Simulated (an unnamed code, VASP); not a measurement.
## In3Se: VASP beside the unnamed code

File INCAR:

```
PREC = Accurate
ENCUT = 520
EDIFF = 1E-6
ISMEAR = -1
SIGMA = 0.1
LREAL = F
LASPH = T
NELM = 60
ALGO = Normal
ISIF = 2
LWAVE = F
LCHARG = F
GGA = PS
NBANDS = 30
```

KPOINTS

```
Automatic mesh
0
Gamma
  3 4 4
```

File POSCAR:

```
In3Se
1.0
    4.9316500000      0.0724800000      0.1000000000
    0.0724800000      4.7990500000     -0.0125800000
    0.1000000000     -0.0125800000      4.6306800000
In Se
3 1
Direct
    0.9803283755      0.4766323040      0.4776675605
    0.4907600000      0.0066200000      0.5331100000
    0.4889200000      0.5261900000      0.9926200000
    0.0081200000      0.0073100000      0.9822400000
```

Input for the unnamed code:

```yaml
crystal:
  lattice:
    - [4.93165, 0.07248, 0.1]
    - [0.07248, 4.79905, -0.01258]
    - [0.1, -0.01258, 4.63068]
  atoms:
    - { symbol: In, position: [0.9803283755240452, 0.47663230398799433, 0.4776675605379263] }
    - { symbol: In, position: [0.49076, 0.00662, 0.53311] }
    - { symbol: In, position: [0.48892, 0.52619, 0.99262] }
    - { symbol: Se, position: [0.00812, 0.00731, 0.98224] }
basis:
  ecutwfc: 540.0
  xc_grid: 2
kpoints:
  mp_grid:
    grid: [3, 4, 4]
hamiltonian:
  xc: pbesol
scf:
  convergence:
    dr2_threshold: 1.0e-09
  occupations:
    method: fermi_dirac
output:
  forces: true
  stress: true
```

Alike in both runs: task single point; functional PBEsol; k mesh 3 × 4 × 4; no spin polarisation.

|  | VASP | unnamed code |
| --- | --- | --- |
| version | VASP 6.6.1 | unnamed code |
| potentials or method | VASP PAW PBE potentials, release 64 (In_d, Se), cutoff 520 eV | plane waves, PAW |
| occupations | fermi-dirac, width 0.1 eV | fermi-dirac |
| valence electrons in the cell | 45 | 55 |

|  | VASP | unnamed code | unnamed code less VASP |
| --- | --- | --- | --- |
| pressure (GPa) | -2.0 | -2.0 | +0.01 |
| traceless stress, the component that is largest in VASP (GPa) | -0.38 | -0.38 | +0.001 |
| rms of the force components (eV/Å) | 0.099 | 0.098 | -0.0005 |

VASP's potentials were made for PBE, not for PBEsol. Atom by atom the forces differ by 0.001 eV/Å (rms over components). VASP's potentials hold 45 valence electrons a cell and the unnamed code's 55, so a difference there can come from the potentials and not from the codes. The unnamed code's warnings: stress scf threshold loose.

The k mesh is coarse, so the values compare programs but aren't converged.
